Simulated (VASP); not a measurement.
Set up this calculation in VASP 6.6.1, as the native input.

* Task: relaxation of cell and atoms
* Functional: r2SCAN
* Potentials or basis: VASP PAW PBE potentials, release 64 (Pd)
* Cutoff: 550 eV
* k mesh: 9 × 9 × 9
* Occupations: methfessel-paxton, width 0.05 eV
* Spin: no spin polarisation
* Dipole correction: no
* Further INCAR settings: ALGO = Normal; EDIFF = 1e-07; IBRION = 2; EDIFFG = -0.03; NSW = 50; ISIF = 3

The system is Pd.

```
Pd
1.0
     0.00000    1.94650    1.94650
     1.94650    0.00000    1.94650
     1.94650    1.94650    0.00000
Pd
1
Direct
  0.00000 0.00000 0.00000
```

These files were run (other wordings do the same):

POSCAR

```
Pd
1.0
    0.0000000000      1.9465000000      1.9465000000
    1.9465000000      0.0000000000      1.9465000000
    1.9465000000      1.9465000000      0.0000000000
Pd
1
Direct
    0.0000000000      0.0000000000      0.0000000000
```

INCAR.step1

```
SYSTEM = Pd
ALGO = Normal
EDIFF = 1E-5
EDIFFG = -0.005
ENCUT = 550
GGA = PE
GGA_COMPAT = .FALSE.
IBRION = 2
ISIF = 3
ISMEAR = 1
LASPH = .TRUE.
LCHARG = .FALSE.
LREAL = .FALSE.
LWAVE = .TRUE.
NELM = 120
NELMIN = 4
NSW = 100
PREC = Accurate
SIGMA = 0.05
```

INCAR.step2

```
SYSTEM = Pd
ALGO = Normal
EDIFF = 1E-7
EDIFFG = -0.03
ENCUT = 550
GGA_COMPAT = .FALSE.
IBRION = 2
ISIF = 3
ISMEAR = 1
ISTART = 1
LASPH = .TRUE.
LCHARG = .FALSE.
LMIXTAU = .TRUE.
LREAL = .FALSE.
LWAVE = .FALSE.
METAGGA = R2SCAN
NELM = 120
NELMIN = 4
NSW = 50
PREC = Accurate
SIGMA = 0.05
```

KPOINTS

```
k-points
0
G
  9 9 9
  0 0 0
```

Potentials or basis: VASP PAW PBE potentials, release 64 (Pd).

Run with:

```bash
$ cat potpaw_PBE.64/Pd/POTCAR > POTCAR
$ cp INCAR.step1 INCAR
$ mpirun -np 1 vasp_std > vasp.out
$ cp INCAR.step2 INCAR
$ mpirun -np 1 vasp_std > vasp.out
```

Results of the run:

```yaml
Relaxed_volume: 14.92 Å³/atom
Relaxed_cell: a = 2.763 Å, b = 2.763 Å, c = 2.763 Å, α = 60.00°, β = 60.00°, γ = 60.00°
Space_group_after_relaxing_to_0.1_Å: Fm-3m (No. 225)
Energy_gained_by_relaxing: 1.1 meV/atom
Ionic_steps: 3
Pressure_after_relaxing: 0.0 GPa
Band_gap_on_the_k_mesh: zero (bands 5 and 6 overlap by 1.55 eV)
```

Caveat: the PAW data sets were made with another functional, which shifts forces and pressure a little.

Wall time 77 s on 1 thread of Intel Xeon 8481C, with other jobs on the host, peak memory 0.15 GiB.
